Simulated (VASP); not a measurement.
# Al12W: single point with PBEsol

System: Al12W, a slab with vacuum.

```
Al W
1.0
     5.72757    0.00000    0.00000
     2.86378    4.96022    0.00000
     0.00000    0.00000   15.67654
Al W
12 1
Cartesian
  1.4319 0.8267 1.0000
  4.2957 0.8267 1.0000
  2.8638 3.3068 1.0000
  5.7276 3.3068 1.0000
  0.1320 1.7226 3.8922
  2.7966 1.6359 3.4909
  1.2880 4.0357 3.2128
  3.8674 4.1010 3.3511
  0.3809 0.2886 6.2744
  2.8102 -0.4987 5.3456
  2.2901 2.6018 6.7406
  5.2674 2.8605 7.7018
  6.7423 5.0888 7.3623
```

```
Program             : VASP 6.6.1
Task                : single point
Functional          : PBEsol
Potentials or basis : VASP PAW PBE potentials, release 64 (Al, W_sv)
Cutoff              : 400 eV
k mesh              : 3 × 3 × 1
Occupations         : fermi-dirac, width 0.05 eV
Spin                : no spin polarisation
```

```yaml
Largest_force: 1.146 eV/Å
Band_gap_on_the_k_mesh: zero (bands 25 and 26 overlap by 0.72 eV)
```

Forces in eV/Å, atoms in the order of the input:
```
Al   0.082  0.040  0.337
Al  -0.095  0.056  0.241
Al  -0.073 -0.213 -0.350
Al  -0.237 -0.043 -0.015
Al  -0.806 -0.055 -0.040
Al   0.401 -0.260 -0.242
Al  -0.120  0.422 -0.327
Al   1.119  0.161  0.184
Al   0.337  0.301 -0.015
Al  -0.183 -0.118 -0.492
Al   0.013 -0.025  0.383
Al  -0.108 -0.502 -0.382
W   -0.331  0.236  0.718
```

Levels at points of the mesh, in eV from the Fermi level:
| k point | band 23 | band 24 | band 25 | band 26 | band 27 | band 28 |
| --- | --- | --- | --- | --- | --- | --- |
| (0.00, 0.00, 0.00) | -1.44 | -1.02 | -0.98 | -0.58 | -0.43 | -0.09 |

Wall time 2.5 min on 1 thread of Intel Xeon 8481C, on a shared host, peak memory 0.42 GiB.

Caveat: the k points lie up to 0.42 Å⁻¹ apart, too coarse for converged energies and pressures of a metal; there is no dipole correction, which matters where the two faces differ; the PAW data sets were made with another functional, which shifts forces and pressure a little; spin-orbit coupling is left out, which moves the levels of the heavy elements.
